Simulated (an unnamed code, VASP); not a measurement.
**Al: VASP beside the unnamed code**

```
CELL_PARAMETERS angstrom
1.99136 -1.99136 0.00000
1.99136 0.00000 -1.99136
10.56353 10.56353 10.56353
ATOMIC_POSITIONS crystal
Al 0.66667 0.66667 0.06283
Al 0.00000 0.00000 0.69120
Al 0.33333 0.33333 0.18850
Al 0.66667 0.66667 0.43985
Al 0.00000 0.00000 0.31418
Al 0.33333 0.33333 0.56553
```

Alike in both runs: task single point; functional PBE; dispersion D3(BJ); k mesh 24 × 24 × 5; occupations gaussian, width 0.15 eV; no spin polarisation.

|  | VASP | unnamed code |
| --- | --- | --- |
| version | VASP 6.6.1 | unnamed code |
| potentials or method | VASP PAW PBE potentials, release 64 (Al) | scalar-relativistic, plane waves, PAW |
| plane-wave cutoff (eV) | 520 | 420 |
| valence electrons in the cell | 18 | 18 |

```tsv
	VASP	unnamed code	unnamed code less VASP
gap on the k mesh at the Fermi level (eV)	none	none	-
rms of the force components (eV/Å)	0.065	0.065	+0.0002
```

Atom by atom the forces differ by 0.000 eV/Å (rms over components). A gap of «none» marks a metal or a gap that the smearing closes.

Time and hardware:

- unnamed code: 8 s of wall time on 2 threads of an Intel Xeon 6975P-C (Granite Rapids), started by `dft run input.yaml --threads 2 --pin off --max-ram 5120MiB --backend cpu --events-out ev --progress --plain --runs-dir out`.

Each run was timed once on a shared host, so it is rough. A run may also have computed things that aren't shown. The unnamed code was a development build.
